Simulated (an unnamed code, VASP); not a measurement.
Cu: VASP beside the unnamed code

The input INCAR:

```
PREC = Accurate
ENCUT = 520
EDIFF = 1E-7
ISMEAR = 0
SIGMA = 0.15
LREAL = False
LASPH = True
NELM = 80
ALGO = Fast
ISIF = 2
LWAVE = False
LCHARG = True
GGA = PS
LELF = True
LVHAR = True
NBANDS = 12
```

Contents of KPOINTS:

```
regular mesh
0
Gamma
  22 22 22
```

The input POSCAR:

```
Cu
1.0
    0.0000000000      1.8707243280      1.7816422171
    1.6925601062      0.0000000000      1.7816422171
    1.6925601062      1.8707243280      0.0000000000
Cu
1
Direct
    0.0000000000      0.0000000000      0.0000000000
```

Input for the unnamed code:

```yaml
crystal:
  lattice:
    - [0.0, 1.870724328, 1.7816422171]
    - [1.6925601062, 0.0, 1.7816422171]
    - [1.6925601062, 1.870724328, 0.0]
  atoms:
    - { symbol: Cu, position: [0.0, 0.0, 0.0] }
basis:
  ecutwfc: 520.0
kpoints:
  mp_grid: { grid: [22, 22, 22] }
hamiltonian:
  xc: pbesol
  pseudopotentials: { kind: paw, paw: { folder: soft_1 } }
scf:
  occupations: { method: gaussian, width: 0.15 }
output:
  forces: true
  stress: true
  eigenvalues: true
```

Change from the starting cell: engineering shear strain xy +0.0000, strain +e along x and -e along y -0.0500.

Alike in both runs: task single point; functional PBEsol; k mesh 22 × 22 × 22; occupations gaussian, width 0.15 eV; no spin polarisation.

```csv
,VASP,unnamed code
version,VASP 6.6.1,unnamed code
potentials or method,"VASP PAW PBE potentials, release 64 (Cu)","scalar-relativistic, plane waves, PAW"
plane-wave cutoff (eV),520,520
valence electrons in the cell,11,19
```

|  | VASP | unnamed code | unnamed code less VASP |
| --- | --- | --- | --- |
| gap on the k mesh at the Fermi level (eV) | none | none | - |
| pressure (GPa) | 1.5 | 0.7 | -0.82 |
| traceless stress, the component that is largest in VASP (GPa) | -3.94 | -3.95 | -0.013 |

VASP's potentials were made for PBE, not for PBEsol, and the unnamed code warns of the same on its side. A gap of «none» marks a metal or a gap that the smearing closes. VASP's potentials hold 11 valence electrons a cell and the unnamed code's 19, so a difference there can come from the potentials and not from the codes.

Run times:

- unnamed code: 36 s of wall time on 1 thread of an Arm Neoverse N1, started by `dft run input.yaml --threads 1 --pin off --max-ram 2048MiB --backend cpu --events-out ev --progress --plain --runs-dir out`.

Each time is that of a single run on a host shared with other jobs, which can slow it. A time includes anything else that the run computed. The unnamed code was a development build.
